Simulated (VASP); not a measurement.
# TePb (Fm-3m) in VASP: notebook

TePb is run at these levels: PBE; tasks: single point.

Program: VASP 6.6.1. These are calculated values, not measurements. Logs are shortened: lines on timing, memory, paths and dates and some standing lists are left out, and cuts for length are marked.

**1. The cell of the first run**

The structure is cubic, space group Fm-3m (No. 225). Conventional cell: a = 6.761 Å, b = 6.761 Å, c = 6.761 Å, α = 90.00°, β = 90.00°, γ = 90.00°. Te (site symmetry m-3m) has 6 Pb at 3.38 Å within 4.4 Å. Within 4.4 Å of Pb (site symmetry m-3m) lie 6 Te at 3.38 Å.

**2. Single point, PBE (38.63 Å³/atom)**

Input file INCAR:

```
SYSTEM = TePb
PREC = Accurate ; ENCUT = 500
EDIFF = 1E-6 ; ISMEAR = 0
SIGMA = 0.02 ; LREAL = .False.
LASPH = .True. ; NELM = 120
ALGO = Normal ; ISIF = 2
LWAVE = .False. ; LCHARG = .True.
GGA = PE ; LELF = .True.
LVHAR = .True. ; NBANDS = 17
GGA_COMPAT = .False.
```

Input file KPOINTS:

```
regular mesh
0
Gamma
  8 8 8
  0 0 0
```

Input file POSCAR:

```
TePb
1.0
    0.0000000000      3.3804266437      3.3804266437
    3.3804266437      0.0000000000      3.3804266437
    3.3804266437      3.3804266437      0.0000000000
Te Pb
1 1
Direct
    0.5000000000      0.5000000000      0.5000000000
    0.0000000000      0.0000000000      0.0000000000
```

Potentials or basis: VASP PAW PBE potentials, release 64 (Te, Pb_d).

Command:

```sh
> cat potpaw_PBE.64/Te/POTCAR potpaw_PBE.64/Pb_d/POTCAR > POTCAR
> mpirun -np 1 vasp_std > vasp.out
```

OUTCAR:

```text
SYSTEM = TePb
   PREC = Accurate
   ENCUT = 500
   EDIFF = 1E-6
   ISMEAR = 0
   LREAL = .False.
   LASPH = .True.
   NELM = 120
   ISIF = 2
   GGA = PE

 ion  position               nearest neighbor table
   1  0.500  0.500  0.500-   2 3.38   2 3.38   2 3.38   2 3.38   2 3.38   2 3.38
   2  0.000  0.000  0.000-   1 3.38   1 3.38   1 3.38   1 3.38   1 3.38   1 3.38

  LATTYP: Found a face centered cubic cell.
 ALAT       =     6.7608532874

  Lattice vectors:

 A1 = (   0.0000000000,   3.3804266437,   3.3804266437)
 A2 = (   3.3804266437,   0.0000000000,   3.3804266437)
 A3 = (   3.3804266437,   3.3804266437,   0.0000000000)

Analysis of symmetry for initial positions (statically):
=====================================================================
 Subroutine PRICEL returns:
 Original cell was already a primitive cell.

 Routine SETGRP: Setting up the symmetry group for a
 face centered cubic supercell.

 Subroutine GETGRP returns: Found 48 space group operations
 (whereof 48 operations were pure point group operations)
 out of a pool of 48 trial point group operations.

The static configuration has the point symmetry O_h .

Analysis of symmetry for dynamics (positions and initial velocities):
=====================================================================
 Subroutine PRICEL returns:
 Original cell was already a primitive cell.

 Routine SETGRP: Setting up the symmetry group for a
 face centered cubic supercell.

 Subroutine GETGRP returns: Found 48 space group operations
 (whereof 48 operations were pure point group operations)
 out of a pool of 48 trial point group operations.

The dynamic configuration has the point symmetry O_h .

 Subroutine INISYM returns: Found 48 space group operations
 (whereof 48 operations are pure point group operations),
 and found     1 'primitive' translations

----------------------------------------------------------------------------------------

                                     Primitive cell

  volume of cell :      77.2582

  direct lattice vectors                    reciprocal lattice vectors
     0.000000000  3.380426644  3.380426644    -0.147910324  0.147910324  0.147910324
     3.380426644  0.000000000  3.380426644     0.147910324 -0.147910324  0.147910324
     3.380426644  3.380426644  0.000000000     0.147910324  0.147910324 -0.147910324

  length of vectors
     4.780645206  4.780645206  4.780645206     0.256188196  0.256188196  0.256188196

  position of ions in fractional coordinates (direct lattice)
     0.500000000  0.500000000  0.500000000
[... 78 lines left out ...]
   EDIFF  = 0.1E-05   stopping-criterion for ELM
   LREAL  =      F    real-space projection
   EDIFFG = 0.1E-04   stopping-criterion for IOM
   NSW    =      0    number of steps for IOM
   IBRION =     -1    ionic relax: 0-MD 1-quasi-New 2-CG
   NFREE  =      0    steps in history (QN), initial steepest desc. (CG)
   ISIF   =      2    stress and relaxation
   ISYM   =      2    0-nonsym 1-usesym 2-fastsym
   POTIM  = 0.5000    time-step for ionic-motion
   TEBEG  =    0.0;   TEEND  =   0.0 temperature during run
   PSTRESS=    0.0 pullay stress
   NELECT =      20.0000    total number of electrons
   NUPDOWN=      -1.0000    fix difference up-down
   EMIN   =  10.00;   EMAX   =-10.00  energy-range for DOS
   EFERMI =   0.00;   METHOD = LEGACY
   ISMEAR =     0;   SIGMA  =   0.02  broadening in eV -4-tet -1-fermi 0-gaus
   EFERMI_NEDOS =   21; number of points for ismear=-14 and -15
   IALGO  =     38    algorithm
   IMIX   =      4    mixing-type and parameters
     AMIX     =   0.40;   BMIX     =  1.00
     AMIX_MAG =   1.60;   BMIX_MAG =  1.00
  volume/ion in A,a.u.               =      38.63       260.68
  Fermi-wavevector in a.u.,A,eV,Ry     =   1.043366  1.971676 14.811472  1.088612
  Thomas-Fermi vector in A             =   2.178072
   LORBIT       =      0    0 simple, 1 ext, 2 COOP (PROOUT), +10 PAW based schemes
   GGA     = PE    functional components
   LHFCALC =     F    Hartree Fock is set to
   AEXX    =    0.0000 exact exchange contribution
   IVDW    =     0    specifies the selected vdW correction
   LEPSILON=     F    determine dielectric tensor
   LRPA    =     F    only Hartree local field effects (RPA)
 non-spin polarized calculation
 Gauss-broadening in eV      SIGMA  =   0.02
  energy-cutoff  :      500.00
  volume of cell :       77.26
 maximum number of plane-waves:      1980
   NGX = 17   NGY = 17   NGZ = 17

 number of electron      20.0000002 magnetization

 Free energy of the ion-electron system (eV)
  ---------------------------------------------------
  ext. energy  EPLUGINS =         0.00000000
  ---------------------------------------------------
  free energy    TOTEN  =        -7.46407712 eV

  energy without entropy =       -7.46407712  energy(sigma->0) =       -7.46407712

 E-fermi :   4.1554     XC(G=0):  -8.7033

 val. band max:        3.9910349017   @ k =   0.5000   0.0000   0.0000
 cond. band min:       4.9537078943   @ k =   0.5000   0.0000   0.0000
 fundamental gap:      0.9626729926
 Fermi energy:         4.1554341261

 k-point     1 :       0.0000    0.0000    0.0000
  band No.  band energies     occupation
      1     -12.5708      2.00000
      2     -12.5708      2.00000
      3     -12.5702      2.00000
      4     -12.5702      2.00000
      5     -12.5702      2.00000
      6      -7.0001      2.00000
[... 457 lines left out ...]
      4     -12.5633      2.00000
      5     -12.5590      2.00000
      6      -5.7712      2.00000
[... 9 lines left out ...]
     16      13.7171      0.00000
     17      13.9313      0.00000

 [... further k-points ...]

------------------------ aborting loop because EDIFF is reached ----------------------------------------

  FORCE on cell =-STRESS in cart. coord.  units (eV):
  Direction    XX          YY          ZZ          XY          YZ          ZX
  --------------------------------------------------------------------------------------
  -------------------------------------------------------------------------------------
  Total       -1.3382123     -1.3382123     -1.3382123      0.0000000      0.0000000     -0.0000000
  in kB      -27.7517938    -27.7517938    -27.7517938      0.0000000      0.0000000     -0.0000000
  external PRESSURE =     -27.7517938 kB  Pullay stress =       0.0000000 kB

 VOLUME and BASIS-vectors are now :
 -----------------------------------------------------------------------------
  energy-cutoff  :      500.00
  volume of cell :       77.26
      direct lattice vectors                 reciprocal lattice vectors
     0.000000000  3.380426644  3.380426644    -0.147910324  0.147910324  0.147910324
     3.380426644  0.000000000  3.380426644     0.147910324 -0.147910324  0.147910324
     3.380426644  3.380426644  0.000000000     0.147910324  0.147910324 -0.147910324

 POSITION                                       TOTAL-FORCE (eV/Angst)
 -----------------------------------------------------------------------------------
      3.38043      3.38043      3.38043        -0.000000      0.000000     -0.000000
      0.00000      0.00000      0.00000         0.000000     -0.000000      0.000000
 -----------------------------------------------------------------------------------
    total drift:                               -0.000000      0.000000      0.000000

  FREE ENERGIE OF THE ION-ELECTRON SYSTEM (eV)
  ---------------------------------------------------
  free  energy   TOTEN  =        -7.4640771228 eV

  energy  without entropy=       -7.4640771228  energy(sigma->0) =       -7.46407712
```

OSZICAR:

```text
N       E                     dE             d eps       ncg     rms          rms(c)
DAV:   1     0.149083439703E+03    0.14908E+03   -0.87855E+03   986   0.106E+03
DAV:   2     0.303205363217E+01   -0.14605E+03   -0.14149E+03  1037   0.281E+02
DAV:   3    -0.737483409287E+01   -0.10407E+02   -0.10360E+02  1282   0.825E+01
DAV:   4    -0.765039357652E+01   -0.27556E+00   -0.27543E+00  1259   0.159E+01
DAV:   5    -0.766064644222E+01   -0.10253E-01   -0.10253E-01  1441   0.267E+00    0.261E+00
DAV:   6    -0.746565295999E+01    0.19499E+00   -0.46246E-01  1353   0.408E+00    0.150E+00
DAV:   7    -0.746142014571E+01    0.42328E-02   -0.10580E-01  1142   0.142E+00    0.859E-01
DAV:   8    -0.746462945883E+01   -0.32093E-02   -0.14690E-02  1139   0.117E+00    0.194E-01
DAV:   9    -0.746399367511E+01    0.63578E-03   -0.29788E-03  1403   0.479E-01    0.512E-02
DAV:  10    -0.746406798571E+01   -0.74311E-04   -0.21315E-04  1183   0.785E-02    0.287E-02
DAV:  11    -0.746407625505E+01   -0.82693E-05   -0.25457E-05  1256   0.367E-02    0.481E-03
DAV:  12    -0.746407712276E+01   -0.86771E-06   -0.34090E-06  1248   0.194E-02
   1 F= -.74640771E+01 E0= -.74640771E+01  d E =-.398969E-33
```

stdout:

```text
POSCAR found type information on POSCAR TePb
 POSCAR found :  2 types and       2 ions
 scaLAPACK will be used
 LDA part: xc-table for (Slater+PW92), standard interpolation
 POSCAR, INCAR and KPOINTS ok, starting setup
 FFT: planning ... GRIDC
 FFT: planning ... GRID_SOFT
 FFT: planning ... GRID
 WAVECAR not read
 entering main loop
```

It took 47 s on 1 thread of Intel Xeon (Emerald Rapids), shared host; peak memory 0.21 GiB.

What came out:

```yaml
Free_energy: -7.4641 eV
Pressure: -2.8 GPa
Band_gap_on_the_k_mesh: 0.96 eV
```

Levels at points of the mesh, in eV from the valence-band top:
| k point | band 6 | band 7 | band 8 | band 9 | band 10 | band 11 | band 12 | band 13 | band 14 | band 15 |
| --- | --- | --- | --- | --- | --- | --- | --- | --- | --- | --- |
| (0.00, 0.00, 0.00) | -10.99 | -5.91 | -0.86 | -0.86 | -0.86 | 3.90 | 3.90 | 3.90 | 6.09 | 6.09 |
| (0.50, 0.00, 0.00) | -9.89 | -7.98 | -0.48 | -0.48 | 0.00 | 0.96 | 1.56 | 1.56 | 8.23 | 8.95 |
| (0.50, 0.50, 0.00) | -9.75 | -7.12 | -3.50 | -2.07 | -2.07 | 3.84 | 4.99 | 4.99 | 5.96 | 9.82 |

Caveat: spin-orbit coupling is left out, which moves the levels of the heavy elements.

**3. Single point, PBE (33.31 Å³/atom)**

This run uses another cell than the first one, of 33.31 Å³/atom.

Input file INCAR:

```
PREC = Accurate ; ENCUT = 500
EDIFF = 1E-6 ; ISMEAR = 0
SIGMA = 0.02 ; LREAL = F
LASPH = T ; NELM = 120
ALGO = Normal ; ISIF = 2
LWAVE = F ; LCHARG = F
GGA = PE ; NBANDS = 17
GGA_COMPAT = F
```

Input file KPOINTS:

```
regular mesh
0
Gamma
  8 8 8
```

Input file POSCAR:

```
TePb
1.0
    0.0000000000      3.2176487602      3.2176487602
    3.2176487602      0.0000000000      3.2176487602
    3.2176487602      3.2176487602      0.0000000000
Te Pb
1 1
Direct
    0.5000000000      0.5000000000      0.5000000000
    0.0000000000      0.0000000000      0.0000000000
```

Potentials or basis: VASP PAW PBE potentials, release 64 (Te, Pb_d).

Command:

```sh
> cat potpaw_PBE.64/Te/POTCAR potpaw_PBE.64/Pb_d/POTCAR > POTCAR
> mpirun -np 1 vasp_std > vasp.out
```

It took 25 s on 1 thread of Intel Xeon (Emerald Rapids), shared host; peak memory 0.21 GiB.

Results (log left out):

```
Free energy            : -7.4886 eV
Pressure               : 2.7 GPa
Band gap on the k mesh : 0.71 eV
```

Levels at points of the mesh, in eV from the valence-band top:
```tsv
k point	band 6	band 7	band 8	band 9	band 10	band 11	band 12	band 13	band 14	band 15
(0.00, 0.00, 0.00)	-12.13	-5.57	-1.40	-1.40	-1.40	4.09	4.09	4.09	5.76	5.76
(0.50, 0.00, 0.00)	-10.66	-8.66	-0.93	-0.93	0.00	0.71	1.24	1.24	8.40	9.23
(0.50, 0.50, 0.00)	-10.40	-7.32	-4.60	-2.88	-2.88	3.23	5.52	5.52	6.78	10.12
```

Caveat: spin-orbit coupling is left out, which moves the levels of the heavy elements.
